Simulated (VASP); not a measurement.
# MgO (rocksalt type) (Fm-3m) in VASP: relaxation of cell and atoms with PBEsol

Aim: the relaxation of cell and atoms of MgO (rocksalt type) with PBEsol.

All numbers are computed with VASP 6.6.1; they aren't measurements. Logs are shortened: lines on timing, memory, paths and dates and some standing lists are left out, and cuts for length are marked.

## 1. The cell of the first run

The structure is cubic, space group Fm-3m (No. 225). The conventional cell has a = 4.309 Å, b = 4.309 Å, c = 4.309 Å, α = 90.00°, β = 90.00°, γ = 90.00°. Within 2.9 Å of Mg (site symmetry m-3m) lie 6 O at 2.15 Å. Within 2.9 Å of O (site symmetry m-3m) lie 6 Mg at 2.15 Å.

## 2. Relaxation of cell and atoms, PBEsol

INCAR

```
ALGO     = Normal         # electronic algorithm
EDIFF    = 1E-7           # SCF threshold, eV
EDIFFG   = -0.005         # ionic threshold
ENCUT    = 840            # plane-wave cutoff, eV
GGA      = PS             # functional
GGA_COMPAT= F            
IBRION   = 2              # ionic algorithm
ISIF     = 3              # what is computed and relaxed
ISMEAR   = -1             # smearing method
LASPH    = T              # aspherical terms in the spheres
LCHARG   = F              # write CHGCAR
LREAL    = F              # projectors in reciprocal space
LWAVE    = F              # write WAVECAR
NELM     = 120            # most SCF steps
NELMIN   = 4            
NSW      = 60             # ionic steps
PREC     = Accurate       # precision mode
SIGMA    = 0.05           # smearing width, eV
```

KPOINTS

```
k-points
0
Gamma
  15 15 15
```

POSCAR

```
MgO
1.0
    0.0000000000      2.1544346900      2.1544346900
    2.1544346900      0.0000000000      2.1544346900
    2.1544346900      2.1544346900      0.0000000000
Mg O
1 1
Direct
    0.0000000000      0.0000000000      0.0000000000
    0.5000000000      0.5000000000      0.5000000000
```

Potentials or basis: VASP PAW PBE potentials, release 64 (Mg_sv, O).

Launch:

```sh
$ cat potpaw_PBE.64/Mg_sv/POTCAR potpaw_PBE.64/O/POTCAR > POTCAR
$ mpirun -np 1 vasp_std > vasp.out
```

OUTCAR:

```text
EDIFF = 1E-7
   EDIFFG = -0.005
   ENCUT = 840
   GGA = PS
   IBRION = 2
   ISIF = 3
   ISMEAR = -1
   LASPH = T
   LREAL = F
   NELM = 120
   NELMIN = 4
   NSW = 60
   PREC = Accurate

 ion  position               nearest neighbor table
   1  0.000  0.000  0.000-
   2  0.500  0.500  0.500-

  LATTYP: Found a face centered cubic cell.
 ALAT       =     4.3088693800

  Lattice vectors:

 A1 = (   0.0000000000,   2.1544346900,   2.1544346900)
 A2 = (   2.1544346900,   0.0000000000,   2.1544346900)
 A3 = (   2.1544346900,   2.1544346900,   0.0000000000)

Analysis of symmetry for initial positions (statically):
=====================================================================
 Subroutine PRICEL returns:
 Original cell was already a primitive cell.

 Routine SETGRP: Setting up the symmetry group for a
 face centered cubic supercell.

 Subroutine GETGRP returns: Found 48 space group operations
 (whereof 48 operations were pure point group operations)
 out of a pool of 48 trial point group operations.

The static configuration has the point symmetry O_h .

Analysis of symmetry for dynamics (positions and initial velocities):
=====================================================================
 Subroutine PRICEL returns:
 Original cell was already a primitive cell.

 Routine SETGRP: Setting up the symmetry group for a
 face centered cubic supercell.

 Subroutine GETGRP returns: Found 48 space group operations
 (whereof 48 operations were pure point group operations)
 out of a pool of 48 trial point group operations.

The dynamic configuration has the point symmetry O_h .

 Subroutine INISYM returns: Found 48 space group operations
 (whereof 48 operations are pure point group operations),
 and found     1 'primitive' translations

----------------------------------------------------------------------------------------

                                     Primitive cell

  volume of cell :      20.0000

  direct lattice vectors                    reciprocal lattice vectors
     0.000000000  2.154434690  2.154434690    -0.232079442  0.232079442  0.232079442
     2.154434690  0.000000000  2.154434690     0.232079442 -0.232079442  0.232079442
     2.154434690  2.154434690  0.000000000     0.232079442  0.232079442 -0.232079442

  length of vectors
     3.046830758  3.046830758  3.046830758     0.401973384  0.401973384  0.401973384

  position of ions in fractional coordinates (direct lattice)
     0.000000000  0.000000000  0.000000000
     0.500000000  0.500000000  0.500000000

  ion indices of the primitive-cell ions
   primitive index   ion index
                 1           1
                 2           2

----------------------------------------------------------------------------------------

 KPOINTS: k-points

Automatic generation of k-mesh.
 Grid dimensions read from file:
 generate k-points for:   15   15   15

 Generating k-lattice:

  Cartesian coordinates                     Fractional coordinates (reciprocal lattice)
    -0.015471963  0.015471963  0.015471963     0.066666667  0.000000000  0.000000000
     0.015471963 -0.015471963  0.015471963     0.000000000  0.066666667  0.000000000
     0.015471963  0.015471963 -0.015471963     0.000000000  0.000000000  0.066666667

  Length of vectors
     0.026798226  0.026798226  0.026798226

  Shift w.r.t. Gamma in fractional coordinates (k-lattice)
     0.000000000  0.000000000  0.000000000

 Subroutine IBZKPT returns following result:
 ===========================================

 Found    120 irreducible k-points:

 Following reciprocal coordinates:
            Coordinates               Weight
  0.000000  0.000000  0.000000      1.000000
  0.066667  0.000000  0.000000      8.000000
  0.133333  0.000000  0.000000      8.000000
  0.200000  0.000000  0.000000      8.000000
  0.266667  0.000000  0.000000      8.000000
  0.333333  0.000000  0.000000      8.000000
[... 16 lines left out ...]
  0.133333  0.133333  0.000000      6.000000
  0.200000  0.133333  0.000000     24.000000
 [... further k-points ...]
   k-points           NKPTS =    120   k-points in BZ     NKDIM =    120   number of bands    NBANDS=     12
   number of dos      NEDOS =    301   number of ions     NIONS =      2
   total plane-waves  NPLWV =  27000
   dimension x,y,z NGX =    30 NGY =   30 NGZ =   30
   dimension x,y,z NGXF=    60 NGYF=   60 NGZF=   60
   ions per type =               1   1
   NGX,Y,Z   is equivalent  to a cutoff of  16.37, 16.37, 16.37 a.u.
   NGXF,Y,Z  is equivalent  to a cutoff of  32.74, 32.74, 32.74 a.u.
 SYSTEM =  unknown system
   PREC   = accura    normal or accurate (medium, high low for compatibility)
   ISTART =      0    job   : 0-new  1-cont  2-samecut
   ICHARG =      2    charge: 1-file 2-atom 10-const
   ISPIN  =      1    spin polarized calculation?
   LNONCOLLINEAR =      F non collinear calculations
   LSORBIT =      F    spin-orbit coupling
   LASPH  =      T    aspherical Exc in radial PAW
   ENCUT  =  840.0 eV  61.74 Ry    7.86 a.u.   7.20  7.20  7.20*2*pi/ulx,y,z
   NELM   =    120;   NELMIN=  4; NELMDL= -5     # of ELM steps
   EDIFF  = 0.1E-06   stopping-criterion for ELM
   LREAL  =      F    real-space projection
   EDIFFG = -.5E-02   stopping-criterion for IOM
   NSW    =     60    number of steps for IOM
   IBRION =      2    ionic relax: 0-MD 1-quasi-New 2-CG
   NFREE  =      1    steps in history (QN), initial steepest desc. (CG)
   ISIF   =      3    stress and relaxation
   ISYM   =      2    0-nonsym 1-usesym 2-fastsym
   POTIM  = 0.5000    time-step for ionic-motion
   TEBEG  =    0.0;   TEEND  =   0.0 temperature during run
   PSTRESS=    0.0 pullay stress
   NELECT =      16.0000    total number of electrons
   NUPDOWN=      -1.0000    fix difference up-down
   EMIN   =  10.00;   EMAX   =-10.00  energy-range for DOS
   EFERMI =   0.00;   METHOD = LEGACY
   ISMEAR =    -1;   SIGMA  =   0.05  broadening in eV -4-tet -1-fermi 0-gaus
   EFERMI_NEDOS =   21; number of points for ismear=-14 and -15
   IALGO  =     38    algorithm
   IMIX   =      4    mixing-type and parameters
     AMIX     =   0.40;   BMIX     =  1.00
     AMIX_MAG =   1.60;   BMIX_MAG =  1.00
  volume/ion in A,a.u.               =      10.00        67.48
  Fermi-wavevector in a.u.,A,eV,Ry     =   1.519748  2.871907 31.424465  2.309633
  Thomas-Fermi vector in A             =   2.628692
   LORBIT       =      0    0 simple, 1 ext, 2 COOP (PROOUT), +10 PAW based schemes
   GGA     = PS    functional components
   LHFCALC =     F    Hartree Fock is set to
   AEXX    =    0.0000 exact exchange contribution
   IVDW    =     0    specifies the selected vdW correction
   LEPSILON=     F    determine dielectric tensor
   LRPA    =     F    only Hartree local field effects (RPA)
 conjugate gradient relaxation of ions
 non-spin polarized calculation
  energy-cutoff  :      840.00
  volume of cell :       20.00
 maximum number of plane-waves:      1125
 NGX is ok and might be reduce to    30

--------------------------------------- Ionic step        1  -------------------------------------------

 number of electron      15.9999998 magnetization

 Free energy of the ion-electron system (eV)
  ---------------------------------------------------
  ext. energy  EPLUGINS =         0.00000000
  ---------------------------------------------------
  free energy    TOTEN  =       -12.44770875 eV

  energy without entropy =      -12.44770875  energy(sigma->0) =      -12.44770875

------------------------ aborting loop because EDIFF is reached ----------------------------------------

  FORCE on cell =-STRESS in cart. coord.  units (eV):
  Direction    XX          YY          ZZ          XY          YZ          ZX
  --------------------------------------------------------------------------------------
  -------------------------------------------------------------------------------------
  Total       -1.1277087     -1.1277087     -1.1277087      0.0000000     -0.0000000      0.0000000
  in kB      -90.3394633    -90.3394633    -90.3394633      0.0000000     -0.0000000      0.0000000
  external PRESSURE =     -90.3394633 kB  Pullay stress =       0.0000000 kB

 VOLUME and BASIS-vectors are now :
 -----------------------------------------------------------------------------
  energy-cutoff  :      840.00
  volume of cell :       20.00
      direct lattice vectors                 reciprocal lattice vectors
     0.000000000  2.154434690  2.154434690    -0.232079442  0.232079442  0.232079442
     2.154434690  0.000000000  2.154434690     0.232079442 -0.232079442  0.232079442
     2.154434690  2.154434690  0.000000000     0.232079442  0.232079442 -0.232079442
[... 37 lines left out ...]
 POSITION                                       TOTAL-FORCE (eV/Angst)
 -----------------------------------------------------------------------------------
      4.19166      2.09583      2.09583         0.000000      0.000000      0.000000
      2.09583      2.09583      2.09583        -0.000000     -0.000000     -0.000000
 -----------------------------------------------------------------------------------
    total drift:                                0.000000      0.000000      0.000000

  FREE ENERGIE OF THE ION-ELECTRON SYSTEM (eV)
  ---------------------------------------------------
  free  energy   TOTEN  =       -12.4814716945 eV

  energy  without entropy=      -12.4814716944  energy(sigma->0) =      -12.48147169

--------------------------------------- Ionic step        3  -------------------------------------------

 number of electron      15.9999997 magnetization

 Free energy of the ion-electron system (eV)
  ---------------------------------------------------
  ext. energy  EPLUGINS =         0.00000000
  ---------------------------------------------------
  free energy    TOTEN  =       -12.48472215 eV

  energy without entropy =      -12.48472215  energy(sigma->0) =      -12.48472215

 E-fermi :   3.8034     XC(G=0): -11.5881

 val. band max:        2.7677266635   @ k =   0.0000   0.0000   0.0000
 cond. band min:       7.3677518326   @ k =   0.0000   0.0000   0.0000
 fundamental gap:      4.6000251691
 Fermi energy:         3.8033667055

 k-point     1 :       0.0000    0.0000    0.0000
  band No.  band energies     occupation
      1     -69.0892      2.00000
      2     -36.0095      2.00000
      3     -36.0095      2.00000
      4     -36.0095      2.00000
      5     -14.4035      2.00000
      6       2.7677      2.00000
      7       2.7677      2.00000
      8       2.7677      2.00000
      9       7.3678      0.00000
     10      18.3808      0.00000
     11      18.3808      0.00000
     12      18.3808      0.00000

 k-point     2 :       0.0667    0.0000    0.0000
  band No.  band energies     occupation
      1     -69.0890      2.00000
      2     -36.0134      2.00000
      3     -36.0100      2.00000
      4     -36.0100      2.00000
      5     -14.3541      2.00000
      6       2.4499      2.00000
      7       2.7366      2.00000
      8       2.7366      2.00000
      9       7.6744      0.00000
     10      17.6977      0.00000
     11      18.4918      0.00000
     12      18.4918      0.00000
[... 316 lines left out ...]
 k-point    24 :       0.2000    0.1333    0.0000
  band No.  band energies     occupation
      1     -69.0863      2.00000
      2     -36.0336      2.00000
      3     -36.0168      2.00000
      4     -36.0159      2.00000
      5     -13.9929      2.00000
      6       1.0223      2.00000
      7       2.3734      2.00000
      8       2.3788      2.00000
      9       9.3696      0.00000
     10      15.2488      0.00000
     11      19.1615      0.00000
     12      19.2579      0.00000

 [... further k-points ...]

------------------------ aborting loop because EDIFF is reached ----------------------------------------

  FORCE on cell =-STRESS in cart. coord.  units (eV):
  Direction    XX          YY          ZZ          XY          YZ          ZX
  --------------------------------------------------------------------------------------
  -------------------------------------------------------------------------------------
  Total        0.0017133      0.0017133      0.0017133      0.0000000      0.0000000     -0.0000000
  in kB        0.1463708      0.1463708      0.1463708      0.0000000      0.0000000     -0.0000000
  external PRESSURE =       0.1463708 kB  Pullay stress =       0.0000000 kB

 VOLUME and BASIS-vectors are now :
 -----------------------------------------------------------------------------
  energy-cutoff  :      840.00
  volume of cell :       18.75
      direct lattice vectors                 reciprocal lattice vectors
     0.000000000  2.108731811  2.108731811    -0.237109336  0.237109336  0.237109336
     2.108731811  0.000000000  2.108731811     0.237109336 -0.237109336  0.237109336
     2.108731811  2.108731811  0.000000000     0.237109336  0.237109336 -0.237109336

 POSITION                                       TOTAL-FORCE (eV/Angst)
 -----------------------------------------------------------------------------------
      0.00000      0.00000      0.00000         0.000000      0.000000     -0.000000
      2.10873      2.10873      2.10873         0.000000      0.000000      0.000000
 -----------------------------------------------------------------------------------
    total drift:                                0.000000      0.000000      0.000000

  FREE ENERGIE OF THE ION-ELECTRON SYSTEM (eV)
  ---------------------------------------------------
  free  energy   TOTEN  =       -12.4847221483 eV

  energy  without entropy=      -12.4847221483  energy(sigma->0) =      -12.48472215

 reached required accuracy - stopping structural energy minimisation
```

Run time: 74 s. Hardware: 1 thread of Intel Xeon 6975P-C (Granite Rapids), shared host; peak memory 0.2 GiB.

What came out:

- Free energy: -12.4847 eV
- Relaxed volume: 9.38 Å³/atom
- Relaxed cell: a = 2.982 Å, b = 2.982 Å, c = 2.982 Å, α = 60.00°, β = 60.00°, γ = 60.00°
- Space group after relaxing (to 0.1 Å): Fm-3m (No. 225)
- Energy gained by relaxing: 18.5 meV/atom
- Ionic steps: 3
- Pressure after relaxing: 0.0 GPa
- Band gap on the k mesh: 4.60 eV

Step by step:
| step | energy change (eV) | largest force (eV/Å) | pressure (GPa) | volume (Å³) |
| --- | --- | --- | --- | --- |
| 1 | 0.0000 | 0.0000 | -9.03 | 20.00 |
| 2 | -0.0338 | 0.0000 | 3.08 | 18.41 |
| 3 | -0.0370 | 0.0000 | 0.01 | 18.75 |

Final structure:
```
Mg O
1.0
     0.00000    2.10873    2.10873
     2.10873    0.00000    2.10873
     2.10873    2.10873    0.00000
Mg O
1 1
Direct
  0.00000 0.00000 0.00000
  0.50000 0.50000 0.50000
```

Caveat: the PAW data sets were made with another functional, which shifts forces and pressure a little; an odd mesh through Γ misses points on the zone boundary, where band edges can lie.
